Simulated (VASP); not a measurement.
# SiGeS3 (Amm2) in VASP: further runs

The runs below take SiGeS3 through single point, relaxation of cell and atoms, with PBE, r2SCAN.

Everything below comes from runs of VASP 6.6.1. Logs are shortened: lines on timing, memory, paths and dates and some standing lists are left out, and cuts for length are marked.

## 1. The cell of the first run

Symmetry: Amm2, No. 38, orthorhombic system. The conventional cell has a = 3.404 Å, b = 6.515 Å, c = 12.962 Å, α = 90.00°, β = 90.00°, γ = 90.00°. Si (site symmetry mm2) has 4 S at 2.13 to 2.19 Å within 2.8 Å. Within 3.7 Å of Ge (site symmetry mm2) lie 6 S at 2.59 to 3.55 Å and 2 Ge at 3.40 Å and 4 Si at 3.68 Å. Within 2.9 Å of S (site symmetry mm2) lie 2 Si at 2.19 Å. S (site symmetry m) has 1 Si at 2.13 Å and 2 Ge at 2.59 Å within 2.8 Å.

## 2. Single point, PBE

The input, INCAR:

```
ALGO = Normal
EDIFF = 1E-6
ENCUT = 500
GGA = PE
GGA_COMPAT = F
ISIF = 2
ISMEAR = 0
LASPH = T
LCHARG = T
LELF = T
LREAL = F
LVHAR = T
LWAVE = F
NBANDS = 26
NELM = 120
PREC = Accurate
SIGMA = 0.01
```

The input, KPOINTS:

```
k-points
0
Gamma
  8 6 6
```

The input, POSCAR:

```
SiGeS3
1.0
    3.4039335727      0.0000000000      0.0000000000
    0.0000000000      3.2575400118      6.4810188758
    0.0000000000     -3.2575400118      6.4810188758
Si Ge S
1 1 3
Direct
    0.0000000000      0.0604647499      0.0604647499
    0.5000000000      0.5634547074      0.5634547074
    0.5000000000      0.9545590537      0.9545590537
    0.0000000000      0.8913659810      0.4221554679
    0.0000000000      0.4221554679      0.8913659810
```

Potentials or basis: VASP PAW PBE potentials, release 64 (Si, Ge_d, S).

Started as:

```bash
$ cat potpaw_PBE.64/Si/POTCAR potpaw_PBE.64/Ge_d/POTCAR potpaw_PBE.64/S/POTCAR > POTCAR
$ mpirun -np 1 vasp_std > vasp.out
```

OUTCAR:

```text
EDIFF = 1E-6
   ENCUT = 500
   GGA = PE
   ISIF = 2
   ISMEAR = 0
   LASPH = T
   LREAL = F
   NELM = 120
   PREC = Accurate

 ion  position               nearest neighbor table
   1  0.000  0.060  0.060-   4 2.13   5 2.13   3 2.19   3 2.19
   2  0.500  0.563  0.563-   4 2.59   5 2.59   4 2.59   5 2.59
   3  0.500  0.955  0.955-   1 2.19   1 2.19
   4  0.000  0.891  0.422-   1 2.13   2 2.59   2 2.59
   5  0.000  0.422  0.891-   1 2.13   2 2.59   2 2.59

  LATTYP: Found a base centered orthorhombic cell.
 ALAT       =     6.5150800236
 B/A-ratio  =     1.9895439050
 C/A-ratio  =     0.5224699559

  Lattice vectors:

 A1 = (   0.0000000000,   3.2575400118,  -6.4810188758)
 A2 = (   0.0000000000,   3.2575400118,   6.4810188758)
 A3 = (   3.4039335727,   0.0000000000,   0.0000000000)

Analysis of symmetry for initial positions (statically):
=====================================================================
 Subroutine PRICEL returns:
 Original cell was already a primitive cell.

 Routine SETGRP: Setting up the symmetry group for a
 base centered orthorhombic supercell.

 Subroutine GETGRP returns: Found  4 space group operations
 (whereof  4 operations were pure point group operations)
 out of a pool of  8 trial point group operations.

The static configuration has the point symmetry C_2v.

Analysis of symmetry for dynamics (positions and initial velocities):
=====================================================================
 Subroutine PRICEL returns:
 Original cell was already a primitive cell.

 Routine SETGRP: Setting up the symmetry group for a
 base centered orthorhombic supercell.

 Subroutine GETGRP returns: Found  4 space group operations
 (whereof  4 operations were pure point group operations)
 out of a pool of  8 trial point group operations.

The dynamic configuration has the point symmetry C_2v.

 Subroutine INISYM returns: Found  4 space group operations
 (whereof  4 operations are pure point group operations),
 and found     1 'primitive' translations

----------------------------------------------------------------------------------------

                                     Primitive cell

  volume of cell :     143.7289

  direct lattice vectors                    reciprocal lattice vectors
     3.403933573  0.000000000  0.000000000     0.293777766  0.000000000  0.000000000
     0.000000000  3.257540012  6.481018876     0.000000000  0.153490056  0.077148363
     0.000000000 -3.257540012  6.481018876     0.000000000 -0.153490056  0.077148363

  length of vectors
     3.403933573  7.253631683  7.253631683     0.293777766  0.171787856  0.171787856

  position of ions in fractional coordinates (direct lattice)
     0.000000000  0.060464750  0.060464750
     0.500000000  0.563454707  0.563454707
     0.500000000  0.954559054  0.954559054
     0.000000000  0.891365981  0.422155468
     0.000000000  0.422155468  0.891365981

  ion indices of the primitive-cell ions
   primitive index   ion index
                 1           1
                 2           2
                 3           3
                 4           4
                 5           5

----------------------------------------------------------------------------------------

 KPOINTS: k-points

Automatic generation of k-mesh.
 Grid dimensions read from file:
 generate k-points for:    8    6    6

 Generating k-lattice:

  Cartesian coordinates                     Fractional coordinates (reciprocal lattice)
     0.036722221  0.000000000  0.000000000     0.125000000  0.000000000  0.000000000
     0.000000000  0.025581676  0.012858061     0.000000000  0.166666667  0.000000000
     0.000000000 -0.025581676  0.012858061     0.000000000  0.000000000  0.166666667

  Length of vectors
     0.036722221  0.028631309  0.028631309

  Shift w.r.t. Gamma in fractional coordinates (k-lattice)
     0.000000000  0.000000000  0.000000000

 Subroutine IBZKPT returns following result:
 ===========================================

 Found     65 irreducible k-points:

 Following reciprocal coordinates:
            Coordinates               Weight
  0.000000  0.000000  0.000000      1.000000
  0.125000  0.000000  0.000000      2.000000
  0.250000  0.000000  0.000000      2.000000
  0.375000  0.000000  0.000000      2.000000
  0.500000  0.000000  0.000000      1.000000
  0.000000  0.166667 -0.000000      4.000000
[... 16 lines left out ...]
  0.250000  0.166667  0.166667      4.000000
  0.375000  0.166667  0.166667      4.000000
 [... further k-points ...]
   k-points           NKPTS =     65   k-points in BZ     NKDIM =     65   number of bands    NBANDS=     26
   number of dos      NEDOS =    301   number of ions     NIONS =      5
   total plane-waves  NPLWV =  81648
   dimension x,y,z NGX =    28 NGY =   54 NGZ =   54
   dimension x,y,z NGXF=    56 NGYF=  108 NGZF=  108
   ions per type =               1   1   3
   NGX,Y,Z   is equivalent  to a cutoff of  13.68, 12.38, 12.38 a.u.
   NGXF,Y,Z  is equivalent  to a cutoff of  27.35, 24.75, 24.75 a.u.
 SYSTEM =  unknown system
   PREC   = accura    normal or accurate (medium, high low for compatibility)
   ISTART =      0    job   : 0-new  1-cont  2-samecut
   ICHARG =      2    charge: 1-file 2-atom 10-const
   ISPIN  =      1    spin polarized calculation?
   LNONCOLLINEAR =      F non collinear calculations
   LSORBIT =      F    spin-orbit coupling
   LASPH  =      T    aspherical Exc in radial PAW
   ENCUT  =  500.0 eV  36.75 Ry    6.06 a.u.   6.21 13.23 13.23*2*pi/ulx,y,z
   NELM   =    120;   NELMIN=  2; NELMDL= -5     # of ELM steps
   EDIFF  = 0.1E-05   stopping-criterion for ELM
   LREAL  =      F    real-space projection
   EDIFFG = 0.1E-04   stopping-criterion for IOM
   NSW    =      0    number of steps for IOM
   IBRION =     -1    ionic relax: 0-MD 1-quasi-New 2-CG
   NFREE  =      0    steps in history (QN), initial steepest desc. (CG)
   ISIF   =      2    stress and relaxation
   ISYM   =      2    0-nonsym 1-usesym 2-fastsym
   POTIM  = 0.5000    time-step for ionic-motion
   TEBEG  =    0.0;   TEEND  =   0.0 temperature during run
   PSTRESS=    0.0 pullay stress
   NELECT =      36.0000    total number of electrons
   NUPDOWN=      -1.0000    fix difference up-down
   EMIN   =  10.00;   EMAX   =-10.00  energy-range for DOS
   EFERMI =   0.00;   METHOD = LEGACY
   ISMEAR =     0;   SIGMA  =   0.01  broadening in eV -4-tet -1-fermi 0-gaus
   EFERMI_NEDOS =   21; number of points for ismear=-14 and -15
   IALGO  =     38    algorithm
   IMIX   =      4    mixing-type and parameters
     AMIX     =   0.40;   BMIX     =  1.00
     AMIX_MAG =   1.60;   BMIX_MAG =  1.00
  volume/ion in A,a.u.               =      28.75       193.99
  Fermi-wavevector in a.u.,A,eV,Ry     =   1.031955  1.950113 14.489281  1.064932
  Thomas-Fermi vector in A             =   2.166129
   LORBIT       =      0    0 simple, 1 ext, 2 COOP (PROOUT), +10 PAW based schemes
   GGA     = PE    functional components
   LHFCALC =     F    Hartree Fock is set to
   AEXX    =    0.0000 exact exchange contribution
   IVDW    =     0    specifies the selected vdW correction
   LEPSILON=     F    determine dielectric tensor
   LRPA    =     F    only Hartree local field effects (RPA)
 non-spin polarized calculation
 Gauss-broadening in eV      SIGMA  =   0.01
  energy-cutoff  :      500.00
  volume of cell :      143.73
 maximum number of plane-waves:      3680
 NGX is ok and might be reduce to    28
   NGX = 13   NGY = 27   NGZ = 27

 number of electron      36.0000008 magnetization

 Free energy of the ion-electron system (eV)
  ---------------------------------------------------
  ext. energy  EPLUGINS =         0.00000000
  ---------------------------------------------------
  free energy    TOTEN  =       -24.50895982 eV

  energy without entropy =      -24.50895982  energy(sigma->0) =      -24.50895982

 E-fermi :   1.5066     XC(G=0):  -7.6728

 val. band max:        1.4472198662   @ k =   0.0000   0.0000   0.0000
 cond. band min:       3.1167409411   @ k =   0.3750   0.0000   0.0000
 fundamental gap:      1.6695210749
 Fermi energy:         1.5066206137

 k-point     1 :       0.0000    0.0000    0.0000
  band No.  band energies     occupation
      1     -22.6157      2.00000
      2     -22.6025      2.00000
      3     -22.6023      2.00000
      4     -22.5988      2.00000
      5     -22.5976      2.00000
      6     -12.9387      2.00000
[... 18 lines left out ...]
     25       7.4920      0.00000
     26       7.7814      0.00000

 k-point     2 :       0.1250    0.0000    0.0000
  band No.  band energies     occupation
      1     -22.6117      2.00000
      2     -22.6040      2.00000
      3     -22.6023      2.00000
      4     -22.5992      2.00000
      5     -22.5985      2.00000
      6     -12.7989      2.00000
[... 18 lines left out ...]
     25       7.4153      0.00000
     26       7.5689      0.00000

 k-point     3 :       0.2500    0.0000    0.0000
  band No.  band energies     occupation
      1     -22.6089      2.00000
      2     -22.6049      2.00000
      3     -22.6015      2.00000
      4     -22.6006      2.00000
      5     -22.5975      2.00000
      6     -12.4023      2.00000
[... 18 lines left out ...]
     25       7.7996      0.00000
     26       8.4159      0.00000

 k-point     4 :       0.3750    0.0000    0.0000
  band No.  band energies     occupation
      1     -22.6126      2.00000
      2     -22.6093      2.00000
      3     -22.6003      2.00000
      4     -22.5983      2.00000
      5     -22.5905      2.00000
      6     -11.8414      2.00000
[... 18 lines left out ...]
     25       8.1010      0.00000
     26       8.3450      0.00000
[... 496 lines left out ...]
      1     -22.6117      2.00000
      2     -22.6040      2.00000
      3     -22.6023      2.00000
      4     -22.5992      2.00000
      5     -22.5985      2.00000
      6     -12.7942      2.00000
[... 18 lines left out ...]
     25       7.5153      0.00000
     26       7.7085      0.00000

 k-point    23 :       0.2500    0.1667    0.1667
  band No.  band energies     occupation
      1     -22.6089      2.00000
      2     -22.6049      2.00000
      3     -22.6015      2.00000
      4     -22.6006      2.00000
      5     -22.5975      2.00000
      6     -12.3980      2.00000
[... 18 lines left out ...]
     25       7.8456      0.00000
     26       8.4196      0.00000

 k-point    24 :       0.3750    0.1667    0.1667
  band No.  band energies     occupation
      1     -22.6126      2.00000
      2     -22.6093      2.00000
      3     -22.6003      2.00000
      4     -22.5983      2.00000
      5     -22.5905      2.00000
      6     -11.8383      2.00000
[... 18 lines left out ...]
     25       8.0530      0.00000
     26       8.5228      0.00000

 [... further k-points ...]
[... 5 lines left out ...]
  --------------------------------------------------------------------------------------
  -------------------------------------------------------------------------------------
  Total       -0.1322825     -0.1260656     -0.1270488      0.0000000      0.0000000      0.0000000
  in kB       -1.4745818     -1.4052809     -1.4162407      0.0000000      0.0000000      0.0000000
  external PRESSURE =      -1.4320345 kB  Pullay stress =       0.0000000 kB

 VOLUME and BASIS-vectors are now :
 -----------------------------------------------------------------------------
  energy-cutoff  :      500.00
  volume of cell :      143.73
      direct lattice vectors                 reciprocal lattice vectors
     3.403933573  0.000000000  0.000000000     0.293777766  0.000000000  0.000000000
     0.000000000  3.257540012  6.481018876     0.000000000  0.153490056  0.077148363
     0.000000000 -3.257540012  6.481018876     0.000000000 -0.153490056  0.077148363

 POSITION                                       TOTAL-FORCE (eV/Angst)
 -----------------------------------------------------------------------------------
      0.00000      0.00000      0.78375         0.000000     -0.000000      0.000786
      1.70197      0.00000      7.30352         0.000000     -0.000000     -0.012688
      1.70197      0.00000     12.37303         0.000000     -0.000000      0.034476
      0.00000      1.52847      8.51296         0.000000      0.028996     -0.011287
      0.00000     -1.52847      8.51296         0.000000     -0.028996     -0.011287
 -----------------------------------------------------------------------------------
    total drift:                                0.000000     -0.000000      0.000310

  FREE ENERGIE OF THE ION-ELECTRON SYSTEM (eV)
  ---------------------------------------------------
  free  energy   TOTEN  =       -24.5089598176 eV

  energy  without entropy=      -24.5089598176  energy(sigma->0) =      -24.50895982
```

Run time: 7.5 min. Hardware: 1 thread of Intel Xeon 8259CL, shared host; peak memory 0.39 GiB.

What came out:

```yaml
Free_energy: -24.5090 eV
Pressure: -0.1 GPa
Largest_force: 0.034 eV/Å
Band_gap_on_the_k_mesh: 1.67 eV (least direct gap 1.76 eV)
```

Forces on the atoms (eV/Å):
```
Si   0.000  0.000  0.001
Ge   0.000  0.000 -0.013
S    0.000  0.000  0.034
S    0.000  0.029 -0.011
S    0.000 -0.029 -0.011
```

Levels at points of the mesh, in eV from the valence-band top:
```
           k point  band 14  band 15  band 16  band 17  band 18  band 19  band 20  band 21  band 22  band 23
(0.00, 0.00, 0.00)    -1.70    -1.05    -1.00    -0.81     0.00     1.76     2.39     4.33     4.45     4.47
(0.50, 0.00, 0.00)    -2.76    -2.62    -1.59    -1.28    -0.43     2.10     2.72     3.65     4.23     4.50
(0.00, 0.50, 0.00)    -2.00    -1.51    -1.06    -0.40    -0.22     2.29     3.04     3.67     4.97     5.45
(0.50, 0.50, 0.00)    -2.94    -2.42    -1.69    -1.49    -1.24     2.81     3.30     3.56     3.77     4.19
(0.00, 0.50, 0.50)    -1.71    -1.26    -1.07    -0.87     0.00     1.79     2.72     4.32     4.47     4.47
(0.50, 0.50, 0.50)    -2.65    -2.60    -1.44    -1.20    -0.42     2.03     2.67     3.42     4.15     4.21
```

A k mesh can miss the band edges.

## 3. Relaxation of cell and atoms, PBE

This run uses another cell than the first one, of 26.74 Å³/atom.

The input, INCAR:

```
SYSTEM = SiGeS3
PREC = Accurate ; ENCUT = 500
EDIFF = 1E-7 ; ISMEAR = 0
SIGMA = 0.1 ; LREAL = .FALSE.
LASPH = .TRUE. ; NELM = 120
ALGO = Normal ; ISIF = 3
LWAVE = .FALSE. ; LCHARG = .FALSE.
GGA = PE ; IBRION = 2
NSW = 90 ; EDIFFG = -0.04
GGA_COMPAT = .FALSE. ; NELMIN = 4
```

The input, KPOINTS:

```
regular mesh
0
G
  6 4 4
  0 0 0
```

The input, POSCAR:

```
SiGeS3
1.0
    3.4295863086      0.0000000000      0.0000000000
    0.0000000000      3.2599681872      5.9784246283
    0.0000000000     -3.2599681872      5.9784246283
Si Ge S
1 1 3
Direct
    0.0000000000      0.0591661359      0.0591661359
    0.5000000000      0.5622319947      0.5622319947
    0.5000000000      0.9454170798      0.9454170798
    0.0000000000      0.8966010710      0.4285836785
    0.0000000000      0.4285836785      0.8966010710
```

Potentials or basis: VASP PAW PBE potentials, release 64 (Si, Ge_d, S).

Started as:

```bash
$ cat potpaw_PBE.64/Si/POTCAR potpaw_PBE.64/Ge_d/POTCAR potpaw_PBE.64/S/POTCAR > POTCAR
$ mpirun -np 1 vasp_std > vasp.out
```

It took 9.8 min on 1 thread of Intel Xeon 8259CL, shared host; peak memory 0.3 GiB.

It converged, with:

| Item | Value |
| --- | --- |
| Free energy | -24.4970 eV |
| Relaxed volume | 26.70 Å³/atom |
| Relaxed cell | a = 3.404 Å, b = 6.847 Å, c = 6.847 Å, α = 56.80°, β = 90.00°, γ = 90.00° |
| Space group after relaxing (to 0.1 Å) | Amm2 (No. 38) |
| Energy gained by relaxing | 0.7 meV/atom |
| Ionic steps | 6 |
| Pressure after relaxing | 0.0 GPa |
| Largest force after relaxing | 0.037 eV/Å |
| Band gap on the k mesh | 1.59 eV (least direct gap 1.74 eV) |

Forces in eV/Å, atoms in the order of the input:
```
Si   0.000  0.000 -0.010
Ge   0.000  0.000  0.024
S    0.000  0.000  0.037
S    0.000  0.000 -0.026
S    0.000  0.000 -0.026
```

The path:
```csv
step,energy change (eV),largest force (eV/Å),pressure (GPa),volume (Å³)
1,0.0000,0.0440,-0.11,133.68
2,-0.0023,0.0344,0.03,133.31
3,-0.0026,0.0530,0.11,133.13
4,-0.0030,0.0703,0.01,133.39
5,-0.0030,0.0538,0.03,133.35
6,-0.0033,0.0368,0.02,133.52
```

Final structure:
```
Si Ge S
1.0
     3.40368    0.00000    0.00000
     0.00000    3.25637    6.02311
     0.00000   -3.25637    6.02311
Si Ge S
1 1 3
Direct
  0.00000 0.05924 0.05924
  0.50000 0.56186 0.56186
  0.50000 0.94548 0.94548
  0.00000 0.89749 0.42793
  0.00000 0.42793 0.89749
```

Levels at points of the mesh, in eV from the valence-band top:
```
           k point  band 14  band 15  band 16  band 17  band 18  band 19  band 20  band 21  band 22
(0.00, 0.00, 0.00)    -1.70    -1.03    -0.89    -0.80     0.00     1.74     2.35     4.41     4.44
(0.50, 0.00, 0.00)    -2.82    -2.65    -1.66    -1.32    -0.44     2.11     2.69     3.77     4.24
(0.00, 0.50, 0.00)    -2.12    -1.40    -1.05    -0.41    -0.23     2.29     3.03     3.67     5.00
(0.50, 0.50, 0.00)    -2.96    -2.45    -1.67    -1.50    -1.25     2.79     3.30     3.48     3.71
(0.00, 0.50, 0.50)    -1.73    -1.35    -1.08    -0.87     0.00     1.81     2.79     4.35     4.46
(0.50, 0.50, 0.50)    -2.61    -2.59    -1.38    -1.15    -0.42     1.99     2.60     3.40     4.10
```

A k mesh can miss the band edges.

[end of part 1 of 2]
